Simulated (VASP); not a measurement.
# Te2Pt (P-3m1) in VASP: notebook, part 2 of 2

VASP 6.6.1.

### Step 3. Single point, PBEsol+U, collinear spin

File INCAR:

```
  ALGO = Normal
  EDIFF = 1E-6
  ENCUT = 500
  GGA = PS
  GGA_COMPAT = F
  ISIF = 2
  ISMEAR = 0
  ISPIN = 2
  LASPH = T
  LCHARG = F
  LDAU = T
  LDAUJ = 0 0
  LDAUL = -1 2
  LDAUPRINT = 1
  LDAUTYPE = 2
  LDAUU = 0 5
  LMAXMIX = 4
  LORBIT = 11
  LREAL = F
  LWAVE = F
  MAGMOM = 0 0 0 0 4 4
  NBANDS = 35
  NELM = 200
  PREC = Accurate
  SIGMA = 0.05
```

File KPOINTS:

```
k-points
0
Gamma
  6 6 6
```

File POSCAR:

```
Te2Pt
1.0
    4.0179994500      0.0000000000      0.0000000000
   -2.0089997300      3.4796896000      5.2119993300
    0.0000000000      0.0000000000     10.4239986600
Te Pt
4 2
Direct
    0.3333333333      0.6666666667      0.7916666667
    0.6666666667      0.3333333333      0.2083333334
    0.3333333333      0.6666666667      0.2916666666
    0.6666666667      0.3333333333      0.7083333334
    0.0000000000      0.0000000000      0.0000000000
    0.0000000000      0.0000000000      0.5000000000
```

Potentials or basis: VASP PAW PBE potentials, release 64 (Te, Pt).

Command:

```console
$ cat potpaw_PBE.64/Te/POTCAR potpaw_PBE.64/Pt/POTCAR > POTCAR
$ mpirun -np 1 vasp_std > vasp.out
```

OUTCAR:

```text
EDIFF = 1E-6
   ENCUT = 500
   GGA = PS
   ISIF = 2
   ISMEAR = 0
   ISPIN = 2
   LASPH = T
   LORBIT = 11
   LREAL = F
   NELM = 200
   PREC = Accurate

 ion  position               nearest neighbor table
   1  0.333  0.667  0.792-   6 2.66   6 2.66   5 2.66   2 3.49   4 3.49   4 3.49   2 3.49   2 3.49
                             4 3.49
   2  0.667  0.333  0.208-   6 2.66   6 2.66   5 2.66   3 3.49   1 3.49   3 3.49   1 3.49   1 3.49
                             3 3.49
   3  0.333  0.667  0.292-   5 2.66   5 2.66   6 2.66   2 3.49   4 3.49   4 3.49   2 3.49   2 3.49
                             4 3.49
   4  0.667  0.333  0.708-   5 2.66   5 2.66   6 2.66   1 3.49   3 3.49   3 3.49   1 3.49   1 3.49
                             3 3.49
   5  0.000  0.000  0.000-   4 2.66   3 2.66   4 2.66   3 2.66   2 2.66   1 2.66
   6  0.000  0.000  0.500-   2 2.66   1 2.66   2 2.66   1 2.66   4 2.66   3 2.66

  LATTYP: Found a body centered orthorhombic cell.
 ALAT       =     4.0179994500
 B/A-ratio  =     1.7320508095
 C/A-ratio  =     2.5943255567

  Lattice vectors:

 A1 = (   2.0089997200,   3.4796896000,  -5.2119993300)
 A2 = (  -2.0089997200,  -3.4796896000,  -5.2119993300)
 A3 = (  -2.0089997300,   3.4796896000,   5.2119993300)

Analysis of symmetry for initial positions (statically):
=====================================================================
 Subroutine PRICEL returns following result:

  LATTYP: Found a hexagonal cell.
 ALAT       =     4.0179994509
 C/A-ratio  =     1.2971627781
[... 12 lines left out ...]
 Subroutine GETGRP returns: Found  4 space group operations
 (whereof  4 operations were pure point group operations)
 out of a pool of  8 trial point group operations.

The static configuration has the point symmetry C_2h.

Analysis of symmetry for dynamics (positions and initial velocities):
=====================================================================
 Subroutine PRICEL returns following result:

  LATTYP: Found a hexagonal cell.
 ALAT       =     4.0179994509
 C/A-ratio  =     1.2971627781
[... 12 lines left out ...]
 Subroutine GETGRP returns: Found  4 space group operations
 (whereof  4 operations were pure point group operations)
 out of a pool of  8 trial point group operations.

The dynamic configuration has the point symmetry C_2h.

Analysis of structural, dynamic, and magnetic symmetry:
=====================================================================
 Subroutine PRICEL returns following result:

  LATTYP: Found a hexagonal cell.
 ALAT       =     4.0179994509
 C/A-ratio  =     1.2971627781
[... 12 lines left out ...]
 Subroutine GETGRP returns: Found  4 space group operations
 (whereof  4 operations were pure point group operations)
 out of a pool of  8 trial point group operations.

The overall configuration has the point symmetry C_2h.

[... 177 lines left out ...]

atom =   6  type =  2  l = 2

 onsite density matrix

spin component  1

  0.8683  0.0000  0.0000  0.0666 -0.0000
  0.0000  0.8327 -0.0001 -0.0000  0.0676
  0.0000 -0.0001  0.9192  0.0000 -0.0003
  0.0666 -0.0000  0.0000  0.8354 -0.0000
 -0.0000  0.0676 -0.0003 -0.0000  0.8681

spin component  2

  0.8683  0.0000  0.0000  0.0666 -0.0000
  0.0000  0.8327 -0.0001 -0.0000  0.0676
  0.0000 -0.0001  0.9191  0.0000 -0.0003
  0.0666 -0.0000  0.0000  0.8354 -0.0000
 -0.0000  0.0676 -0.0003 -0.0000  0.8681

 occupancies and eigenvectors

  o =  0.7805  v = -0.0000  0.7916 -0.0008  0.0000 -0.6110  0.0000  0.0000  0.0000  0.0000  0.0000      0.0000  0.0000  0.0000  0.0000  0.0000  0.0000  0.0000  0.0000  0.0000  0.0000
  o =  0.7805  v =  0.0000  0.0000  0.0000  0.0000  0.0000 -0.0000  0.7916 -0.0008  0.0000 -0.6110      0.0000  0.0000  0.0000  0.0000  0.0000  0.0000  0.0000  0.0000  0.0000  0.0000
  o =  0.7833  v =  0.6167  0.0000 -0.0000 -0.7872 -0.0000  0.0000  0.0000  0.0000  0.0000  0.0000      0.0000  0.0000  0.0000  0.0000  0.0000  0.0000  0.0000  0.0000  0.0000  0.0000
  o =  0.7833  v =  0.0000  0.0000  0.0000  0.0000  0.0000  0.6167  0.0000 -0.0000 -0.7872 -0.0000      0.0000  0.0000  0.0000  0.0000  0.0000  0.0000  0.0000  0.0000  0.0000  0.0000
  o =  0.9191  v =  0.0000  0.0000  0.0000  0.0000  0.0000 -0.0000  0.1479  0.9705 -0.0000  0.1903      0.0000  0.0000  0.0000  0.0000  0.0000  0.0000  0.0000  0.0000  0.0000  0.0000
  o =  0.9191  v = -0.0000  0.1477  0.9706 -0.0000  0.1900  0.0000  0.0000  0.0000  0.0000  0.0000      0.0000  0.0000  0.0000  0.0000  0.0000  0.0000  0.0000  0.0000  0.0000  0.0000
  o =  0.9204  v =  0.0000  0.0000  0.0000  0.0000  0.0000  0.7872  0.0000 -0.0000  0.6167  0.0000      0.0000  0.0000  0.0000  0.0000  0.0000  0.0000  0.0000  0.0000  0.0000  0.0000
  o =  0.9204  v =  0.7872  0.0000 -0.0000  0.6167  0.0000  0.0000  0.0000  0.0000  0.0000  0.0000      0.0000  0.0000  0.0000  0.0000  0.0000  0.0000  0.0000  0.0000  0.0000  0.0000
  o =  0.9204  v =  0.0000  0.0000  0.0000  0.0000  0.0000  0.0000 -0.5929  0.2410  0.0000 -0.7684      0.0000  0.0000  0.0000  0.0000  0.0000  0.0000  0.0000  0.0000  0.0000  0.0000
  o =  0.9204  v =  0.0000 -0.5929  0.2406  0.0000 -0.7685  0.0000  0.0000  0.0000  0.0000  0.0000      0.0000  0.0000  0.0000  0.0000  0.0000  0.0000  0.0000  0.0000  0.0000  0.0000

 number of electron      44.0000002 magnetization      -0.0001932

 Free energy of the ion-electron system (eV)
  ---------------------------------------------------
  ext. energy  EPLUGINS =         0.00000000
  ---------------------------------------------------
  free energy    TOTEN  =       -23.93428520 eV

  energy without entropy =      -23.93103126  energy(sigma->0) =      -23.93265823

 E-fermi :   8.4663     XC(G=0): -10.6608

 val. band max:        8.4465978012   @ k =  -0.1667   0.3333  -0.1667
 cond. band min:       8.4758100401   @ k =  -0.3333   0.1667   0.0000
 fundamental gap:      0.0292122389
 Fermi energy:         8.4662756330

 spin component 1

 k-point     1 :       0.0000    0.0000    0.0000
  band No.  band energies     occupation
      1      -5.6086      1.00000
      2      -3.6756      1.00000
      3      -3.1647      1.00000
      4      -2.1250      1.00000
      5       0.9836      1.00000
      6       1.3661      1.00000
[... 1769 lines left out ...]
     33      15.6603      0.00000
     34      15.8756      0.00000

 [... further k-points ...]

 [bands above 34 left out]

------------------------ aborting loop because EDIFF is reached ----------------------------------------

  FORCE on cell =-STRESS in cart. coord.  units (eV):
  Direction    XX          YY          ZZ          XY          YZ          ZX
  --------------------------------------------------------------------------------------
  -------------------------------------------------------------------------------------
  Total        0.4165160      0.2200523      0.3225465     -0.0000000     -0.0207562      0.0000000
  in kB        4.5788614      2.4190887      3.5458322     -0.0000000     -0.2281779      0.0000000
  external PRESSURE =       3.5145941 kB  Pullay stress =       0.0000000 kB

 VOLUME and BASIS-vectors are now :
 -----------------------------------------------------------------------------
  energy-cutoff  :      500.00
  volume of cell :      145.74
      direct lattice vectors                 reciprocal lattice vectors
     4.017999450  0.000000000  0.000000000     0.248880074  0.143690978  0.000000000
    -2.008999730  3.479689600  5.211999330     0.000000000  0.287381955  0.000000000
     0.000000000  0.000000000 10.423998660     0.000000000 -0.143690977  0.095932476

 POSITION                                       TOTAL-FORCE (eV/Angst)
 -----------------------------------------------------------------------------------
     -0.00000      2.31979     11.72700        -0.000000      0.020981      0.384027
      2.00900      1.15990      3.90900         0.000000     -0.020981     -0.384027
     -0.00000      2.31979      6.51500        -0.000000      0.020981      0.384027
      2.00900      1.15990      9.12100         0.000000     -0.020981     -0.384027
      0.00000      0.00000      0.00000         0.000000      0.000000      0.000000
      0.00000      0.00000      5.21200         0.000000      0.000000      0.000000
 -----------------------------------------------------------------------------------
    total drift:                                0.000000     -0.000000     -0.000000

  FREE ENERGIE OF THE ION-ELECTRON SYSTEM (eV)
  ---------------------------------------------------
  free  energy   TOTEN  =       -23.9342852028 eV

  energy  without entropy=      -23.9310312592  energy(sigma->0) =      -23.93265823

 total charge

# of ion       s       p       d       tot
------------------------------------------
    1        1.401   1.850   0.070   3.321
    2        1.401   1.850   0.070   3.321
    3        1.401   1.850   0.070   3.321
    4        1.401   1.850   0.070   3.321
    5        0.645   0.639   8.579   9.864
    6        0.645   0.639   8.579   9.864
--------------------------------------------------
tot          6.895   8.679  17.437  33.011

 magnetization (x)

# of ion       s       p       d       tot
------------------------------------------
    1       -0.000   0.000  -0.000   0.000
    2       -0.000   0.000  -0.000   0.000
    3       -0.000   0.000  -0.000   0.000
    4       -0.000   0.000  -0.000   0.000
    5        0.000   0.000  -0.000  -0.000
    6        0.000   0.000  -0.000  -0.000
--------------------------------------------------
tot         -0.000   0.000  -0.000  -0.000
```

Wall time 7.1 min (1 thread of AMD EPYC 9R45 (Zen 5), shared host); peak memory 0.7 GiB.

Results:

| Item | Value |
| --- | --- |
| Free energy | -23.9343 eV |
| Pressure | 0.4 GPa |
| Largest force | 0.385 eV/Å |
| Band gap on the k mesh | zero (filled and empty bands overlap) |
| Net moment | 0.00 μB per cell |
| Valence electrons inside the program's atomic spheres | Te 3.32; Pt 9.86 |

Forces on the atoms (eV/Å):
```
Te   0.000  0.021  0.384
Te   0.000 -0.021 -0.384
Te   0.000  0.021  0.384
Te   0.000 -0.021 -0.384
Pt   0.000  0.000  0.000
Pt   0.000  0.000  0.000
```

Stress tensor (GPa, compression positive):
```
 0.46  0.00  0.00
 0.00  0.24 -0.02
 0.00 -0.02  0.35
```

Eigenvalues of the final occupation matrices:
| site | spin | trace | eigenvalues |
| --- | --- | --- | --- |
| site 5 d | 1 | 4.32 | 0.78 0.78 0.92 0.92 0.92 |
| site 5 d | 2 | 4.32 | 0.78 0.78 0.92 0.92 0.92 |
| site 6 d | 1 | 4.32 | 0.78 0.78 0.92 0.92 0.92 |
| site 6 d | 2 | 4.32 | 0.78 0.78 0.92 0.92 0.92 |

Caveat: the PAW data sets were made with another functional, which shifts forces and pressure a little; spin-orbit coupling is left out, which moves the levels of the heavy elements; the U is typed as a test and isn't derived for this compound.
